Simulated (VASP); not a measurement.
# SiBi (P2_13) in VASP: single point with PBE

Aim: the single point of SiBi with PBE.

Everything below comes from runs of VASP 6.6.1. Logs are shortened: lines on timing, memory, paths and dates and some standing lists are left out, and cuts for length are marked.

## 1. The cell of the first run

The structure is cubic, space group P2_13 (No. 198). Conventional cell: a = 5.521 Å, b = 5.521 Å, c = 5.521 Å, α = 90.00°, β = 90.00°, γ = 90.00°. Within 3.8 Å of Si (site symmetry 3) lie 7 Bi at 2.87 to 3.08 Å and 6 Si at 3.42 Å. Within 3.8 Å of Bi (site symmetry 3) lie 7 Si at 2.87 to 3.08 Å and 6 Bi at 3.39 Å.

## 2. Single point, PBE

Input file INCAR:

```
SYSTEM = SiBi
ALGO = Normal ; EDIFF = 1E-6
ENCUT = 500 ; GGA = PE
GGA_COMPAT = .False. ; ISIF = 2
ISMEAR = 1 ; LASPH = .True.
LCHARG = .False. ; LREAL = .False.
LWAVE = .False. ; NBANDS = 48
NELM = 120 ; PREC = Accurate
SIGMA = 0.0771
```

Input file KPOINTS:

```
k-points
0
Gamma
  6 6 6
  0 0 0
```

Input file POSCAR:

```
SiBi
1.0
    5.5211320000      0.0000000000      0.0000000000
    0.0000000000      5.5211320000      0.0000000000
    0.0000000000      0.0000000000      5.5211320000
Si Bi
4 4
Direct
    0.8400000000      0.8400000000      0.8400000000
    0.6600000000      0.1600000000      0.3400000000
    0.3400000000      0.6600000000      0.1600000000
    0.1600000000      0.3400000000      0.6600000000
    0.1400000000      0.1400000000      0.1400000000
    0.3600000000      0.8600000000      0.6400000000
    0.6400000000      0.3600000000      0.8600000000
    0.8600000000      0.6400000000      0.3600000000
```

Potentials or basis: VASP PAW PBE potentials, release 64 (Si, Bi_d).

On the command line:

```bash
cat potpaw_PBE.64/Si/POTCAR potpaw_PBE.64/Bi_d/POTCAR > POTCAR
mpirun -np 1 vasp_std > vasp.out
```

OUTCAR:

```text
SYSTEM = SiBi
   EDIFF = 1E-6
   ENCUT = 500
   GGA = PE
   ISIF = 2
   ISMEAR = 1
   LASPH = .True.
   LREAL = .False.
   NELM = 120
   PREC = Accurate

 ion  position               nearest neighbor table
   1  0.840  0.840  0.840-   5 2.87   6 2.87   7 2.87   8 2.87   6 3.08   7 3.08   8 3.08
   2  0.660  0.160  0.340-   6 2.87   5 2.87   7 2.87   8 2.87   8 3.08   5 3.08   7 3.08
   3  0.340  0.660  0.160-   7 2.87   6 2.87   5 2.87   8 2.87   8 3.08   5 3.08   6 3.08
   4  0.160  0.340  0.660-   8 2.87   6 2.87   7 2.87   5 2.87   6 3.08   7 3.08   5 3.08
   5  0.140  0.140  0.140-   1 2.87   2 2.87   3 2.87   4 2.87   2 3.08   3 3.08   4 3.08   6 3.39
                             7 3.39   8 3.39   6 3.39   8 3.39   7 3.39
   6  0.360  0.860  0.640-   2 2.87   1 2.87   3 2.87   4 2.87   4 3.08   1 3.08   3 3.08   8 3.39
                             5 3.39   5 3.39   7 3.39   7 3.39   8 3.39
   7  0.640  0.360  0.860-   3 2.87   2 2.87   1 2.87   4 2.87   4 3.08   1 3.08   2 3.08   8 3.39
                             5 3.39   8 3.39   6 3.39   6 3.39   5 3.39
   8  0.860  0.640  0.360-   4 2.87   2 2.87   3 2.87   1 2.87   2 3.08   3 3.08   1 3.08   7 3.39
                             5 3.39   7 3.39   5 3.39   6 3.39   6 3.39

  LATTYP: Found a simple cubic cell.
 ALAT       =     5.5211320000

  Lattice vectors:

 A1 = (   5.5211320000,   0.0000000000,   0.0000000000)
 A2 = (   0.0000000000,   5.5211320000,   0.0000000000)
 A3 = (   0.0000000000,   0.0000000000,   5.5211320000)

Analysis of symmetry for initial positions (statically):
=====================================================================
 Subroutine PRICEL returns:
 Original cell was already a primitive cell.

 Routine SETGRP: Setting up the symmetry group for a
 simple cubic supercell.

 Subroutine GETGRP returns: Found 12 space group operations
 (whereof  3 operations were pure point group operations)
 out of a pool of 48 trial point group operations.

The static configuration has the point symmetry C_3 .
 The point group associated with its full space group is T   .

Analysis of symmetry for dynamics (positions and initial velocities):
=====================================================================
 Subroutine PRICEL returns:
 Original cell was already a primitive cell.

 Routine SETGRP: Setting up the symmetry group for a
 simple cubic supercell.

 Subroutine GETGRP returns: Found 12 space group operations
 (whereof  3 operations were pure point group operations)
 out of a pool of 48 trial point group operations.

The dynamic configuration has the point symmetry C_3 .
 The point group associated with its full space group is T   .

[... 116 lines left out ...]
   ISYM   =      2    0-nonsym 1-usesym 2-fastsym
   POTIM  = 0.5000    time-step for ionic-motion
   TEBEG  =    0.0;   TEEND  =   0.0 temperature during run
   PSTRESS=    0.0 pullay stress
   NELECT =      76.0000    total number of electrons
   NUPDOWN=      -1.0000    fix difference up-down
   EMIN   =  10.00;   EMAX   =-10.00  energy-range for DOS
   EFERMI =   0.00;   METHOD = LEGACY
   ISMEAR =     1;   SIGMA  =   0.08  broadening in eV -4-tet -1-fermi 0-gaus
   EFERMI_NEDOS =   21; number of points for ismear=-14 and -15
   IALGO  =     38    algorithm
   IMIX   =      4    mixing-type and parameters
     AMIX     =   0.40;   BMIX     =  1.00
     AMIX_MAG =   1.60;   BMIX_MAG =  1.00
  volume/ion in A,a.u.               =      21.04       141.97
  Fermi-wavevector in a.u.,A,eV,Ry     =   1.255985  2.373468 21.463179  1.577499
  Thomas-Fermi vector in A             =   2.389715
   LORBIT       =      0    0 simple, 1 ext, 2 COOP (PROOUT), +10 PAW based schemes
   GGA     = PE    functional components
   LHFCALC =     F    Hartree Fock is set to
   AEXX    =    0.0000 exact exchange contribution
   IVDW    =     0    specifies the selected vdW correction
   LEPSILON=     F    determine dielectric tensor
   LRPA    =     F    only Hartree local field effects (RPA)
 non-spin polarized calculation
 Methfessel and Paxton  Order N= 1 SIGMA  =   0.08
  energy-cutoff  :      500.00
  volume of cell :      168.30
 maximum number of plane-waves:      4337
   NGX = 21   NGY = 21   NGZ = 21

 number of electron      75.9999983 magnetization

 Free energy of the ion-electron system (eV)
  ---------------------------------------------------
  ext. energy  EPLUGINS =         0.00000000
  ---------------------------------------------------
  free energy    TOTEN  =       -30.95827855 eV

  energy without entropy =      -30.95991236  energy(sigma->0) =      -30.95882315

 E-fermi :   9.8489     XC(G=0): -11.0115

 val. band max:        9.8001130328   @ k =   0.5000   0.3333   0.0000
 cond. band min:       9.8568673429   @ k =   0.5000   0.3333   0.1667
 fundamental gap:      0.0567543101
 Fermi energy:         9.8489079001

 k-point     1 :       0.0000    0.0000    0.0000
  band No.  band energies     occupation
      1     -13.4572      2.00000
      2     -13.4572      2.00000
      3     -13.4572      2.00000
      4     -13.4002      2.00000
      5     -13.4002      2.00000
      6     -13.4002      2.00000
[... 1213 lines left out ...]
     47      11.5953      0.00000
     48      11.5953      0.00000

------------------------ aborting loop because EDIFF is reached ----------------------------------------

  FORCE on cell =-STRESS in cart. coord.  units (eV):
  Direction    XX          YY          ZZ          XY          YZ          ZX
  --------------------------------------------------------------------------------------
  -------------------------------------------------------------------------------------
  Total       14.8847592     14.8847592     14.8847592     -0.0000000      0.0000000     -0.0000000
  in kB      141.6993975    141.6993975    141.6993975     -0.0000000      0.0000000     -0.0000000
  external PRESSURE =     141.6993975 kB  Pullay stress =       0.0000000 kB

 VOLUME and BASIS-vectors are now :
 -----------------------------------------------------------------------------
  energy-cutoff  :      500.00
  volume of cell :      168.30
      direct lattice vectors                 reciprocal lattice vectors
     5.521132000  0.000000000  0.000000000     0.181122277  0.000000000  0.000000000
     0.000000000  5.521132000  0.000000000     0.000000000  0.181122277  0.000000000
     0.000000000  0.000000000  5.521132000     0.000000000  0.000000000  0.181122277

 POSITION                                       TOTAL-FORCE (eV/Angst)
 -----------------------------------------------------------------------------------
      4.63775      4.63775      4.63775        -0.022941     -0.022941     -0.022941
      3.64395      0.88338      1.87718         0.022941      0.022941     -0.022941
      1.87718      3.64395      0.88338        -0.022941      0.022941      0.022941
      0.88338      1.87718      3.64395         0.022941     -0.022941      0.022941
      0.77296      0.77296      0.77296         0.540581      0.540581      0.540581
      1.98761      4.74817      3.53352        -0.540581     -0.540581      0.540581
      3.53352      1.98761      4.74817         0.540581     -0.540581     -0.540581
      4.74817      3.53352      1.98761        -0.540581      0.540581     -0.540581
 -----------------------------------------------------------------------------------
    total drift:                               -0.000000      0.000000      0.000000

  FREE ENERGIE OF THE ION-ELECTRON SYSTEM (eV)
  ---------------------------------------------------
  free  energy   TOTEN  =       -30.9582785478 eV

  energy  without entropy=      -30.9599123593  energy(sigma->0) =      -30.95882315
```

OSZICAR:

```text
N       E                     dE             d eps       ncg     rms          rms(c)
DAV:   1     0.835576119458E+03    0.83558E+03   -0.36021E+04  2304   0.181E+03
DAV:   2     0.720686968014E+02   -0.76351E+03   -0.74510E+03  2304   0.515E+02
DAV:   3    -0.259533333870E+02   -0.98022E+02   -0.94070E+02  2688   0.189E+02
DAV:   4    -0.310454516425E+02   -0.50921E+01   -0.49952E+01  2760   0.423E+01
DAV:   5    -0.312971441110E+02   -0.25169E+00   -0.25147E+00  3016   0.904E+00    0.409E+00
DAV:   6    -0.309946276586E+02    0.30252E+00   -0.60432E-01  3016   0.461E+00    0.221E+00
DAV:   7    -0.309639221013E+02    0.30706E-01   -0.22830E-01  2856   0.220E+00    0.867E-01
DAV:   8    -0.309590141126E+02    0.49080E-02   -0.34293E-02  2888   0.114E+00    0.128E-01
DAV:   9    -0.309582330953E+02    0.78102E-03   -0.47204E-03  2888   0.437E-01    0.585E-02
DAV:  10    -0.309582883594E+02   -0.55264E-04   -0.72348E-04  3240   0.118E-01    0.263E-02
DAV:  11    -0.309582845916E+02    0.37678E-05   -0.54137E-05  3064   0.523E-02    0.106E-02
DAV:  12    -0.309582793745E+02    0.52171E-05   -0.27107E-06  2000   0.888E-03    0.244E-03
DAV:  13    -0.309582785478E+02    0.82670E-06   -0.62316E-07  1480   0.427E-03
   1 F= -.30958279E+02 E0= -.30958823E+02  d E =0.163381E-02
```

stdout:

```text
POSCAR found type information on POSCAR SiBi
 POSCAR found :  2 types and       8 ions
 scaLAPACK will be used
 LDA part: xc-table for (Slater+PW92), standard interpolation
 POSCAR, INCAR and KPOINTS ok, starting setup
 FFT: planning ... GRIDC
 FFT: planning ... GRID_SOFT
 FFT: planning ... GRID
 WAVECAR not read
 entering main loop
```

It took 2 min on 1 thread of Intel Xeon 8481C, shared host; peak memory 0.31 GiB.

Results:

```yaml
Free_energy: -30.9583 eV
Pressure: 14.2 GPa
Largest_force: 0.936 eV/Å
Band_gap_on_the_k_mesh: zero (bands 38 and 39 overlap by 2.42 eV)
```

Forces on the atoms (eV/Å):
```
Si  -0.023 -0.023 -0.023
Si   0.023  0.023 -0.023
Si  -0.023  0.023  0.023
Si   0.023 -0.023  0.023
Bi   0.541  0.541  0.541
Bi  -0.541 -0.541  0.541
Bi   0.541 -0.541 -0.541
Bi  -0.541  0.541 -0.541
```

Caveat: the cell stands under pressure; spin-orbit coupling is left out, which moves the levels of the heavy elements.

The gap in the log of VASP goes by the Fermi energy; the results here count the filled bands.